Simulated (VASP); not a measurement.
The system is N.

```
N
1.0
     0.00000    2.09207    2.09207
     2.09207    0.00000    2.09207
     2.09207    2.09207    0.00000
N
2
Direct
  0.00000 0.00000 0.00000
  0.25000 0.25000 0.25000
```

Base run:

```yaml
Program: VASP 6.6.1
Functional: PBE
Potentials_or_basis: VASP PAW PBE potentials, release 64 (N)
Cutoff: 520 eV
k_mesh: 10 × 10 × 10
Occupations: fermi-dirac, width 0.08 eV
Spin: no spin polarisation
```

Its results: band gap on the k mesh zero (bands 5 and 6 overlap by 1.54 eV); pressure 0.6 GPa.

Q: After a change of settings the same cell gave: band gap on the k mesh zero (bands 5 and 6 overlap by 1.73 eV); pressure -3.8 GPa. Which change was it?
A. k mesh from 10 × 10 × 10 to 18 × 18 × 18; further incar settings from ALGO = Normal; EDIFF = 1e-08; NBANDS = 12 to ALGO = Normal; EDIFF = 1e-06; NBANDS = 12
B. k mesh from 10 × 10 × 10 to 4 × 4 × 4
C. k mesh from 10 × 10 × 10 to 6 × 6 × 6
D. k mesh from 10 × 10 × 10 to 18 × 18 × 18

A: B.

Caveats: some runs use coarse meshes.

Cost: 8 timed runs behind this (inputs of 2 atoms) took 4.7 to 53 s of wall time each (median 11 s), on one MPI rank of Intel Xeon 8259CL. Launch command: `mpirun -np 1 vasp_std > vasp.out`. The hosts were shared, so the times are rough.
